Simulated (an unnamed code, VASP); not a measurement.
One calculation of SrCo3, two programs

The input INCAR:

```
ALGO = Fast ; EDIFF = 1E-6
ENCUT = 520 ; GGA = PS
ISIF = 2 ; ISMEAR = 0
ISPIN = 2 ; LASPH = T
LCHARG = F ; LMAXMIX = 4
LORBIT = 11 ; LREAL = F
LWAVE = F ; MAGMOM = 0 1.64 1.64 1.64
NBANDS = 30 ; NELM = 150
PREC = Accurate ; SIGMA = 0.05
```

Contents of KPOINTS:

```
k-points
0
Gamma
  8 8 8
```

The input POSCAR:

```
SrCo3
1.0
    3.9616638387      0.0000000000      0.0000000000
    0.0000000000      3.9616638387      0.0000000000
    0.0000000000      0.0000000000      3.9616638387
Sr Co
1 3
Direct
    0.0000000000      0.0000000000      0.0000000000
    0.0000000000      0.5000000000      0.5000000000
    0.5000000000      0.5000000000      0.0000000000
    0.5000000000      0.0000000000      0.5000000000
```

Input for the unnamed code:

```yaml
crystal:
  lattice:
    - [3.9616638387, 0.0, 0.0]
    - [0.0, 3.9616638387, 0.0]
    - [0.0, 0.0, 3.9616638387]
  atoms:
    - { symbol: Sr, position: [0.0, 0.0, 0.0] }
    - { symbol: Co, position: [0.0, 0.5, 0.5], spin: 1.64 }
    - { symbol: Co, position: [0.5, 0.5, 0.0], spin: 1.64 }
    - { symbol: Co, position: [0.5, 0.0, 0.5], spin: 1.64 }
basis:
  ecutwfc: 420
  ecutrho_ratio: 4
kpoints:
  mp_grid: { grid: [8, 8, 8] }
hamiltonian:
  xc: pbesol
scf:
  occupations: { method: gaussian, width: 0.05 }
output:
  forces: true
  stress: true
  eigenvalues: true
  populations: true
magnetization:
  spin_polarized: true
```

Alike in both runs: task single point; functional PBEsol; k mesh 8 × 8 × 8; occupations gaussian, width 0.05 eV; collinear spin.

|  | VASP | unnamed code |
| --- | --- | --- |
| version | VASP 6.6.1 | unnamed code |
| potentials or method | VASP PAW PBE potentials, release 64 (Sr_sv, Co) | scalar-relativistic, plane waves, PAW |
| plane-wave cutoff (eV) | 520 | 420 |
| valence electrons in the cell | 37 | 61 |

```tsv
	VASP	unnamed code	unnamed code less VASP
gap on the k mesh at the Fermi level (eV)	none	none	-
pressure (GPa)	-2.9	-3.3	-0.46
net moment per atom (μB)	1.03	1.04	+0.007
size of the moment on the site where the two differ most (μB)	1.47	1.50	+0.026
```

VASP's potentials were made for PBE, not for PBEsol. Site moments also hang on the region over which each program counts them. A gap of «none» marks a metal or a gap that the smearing closes. With one functional, cell and mesh, what is left measures potentials, basis and numerics. VASP's potentials hold 37 valence electrons a cell and the unnamed code's 61, so a difference there can come from the potentials and not from the codes.
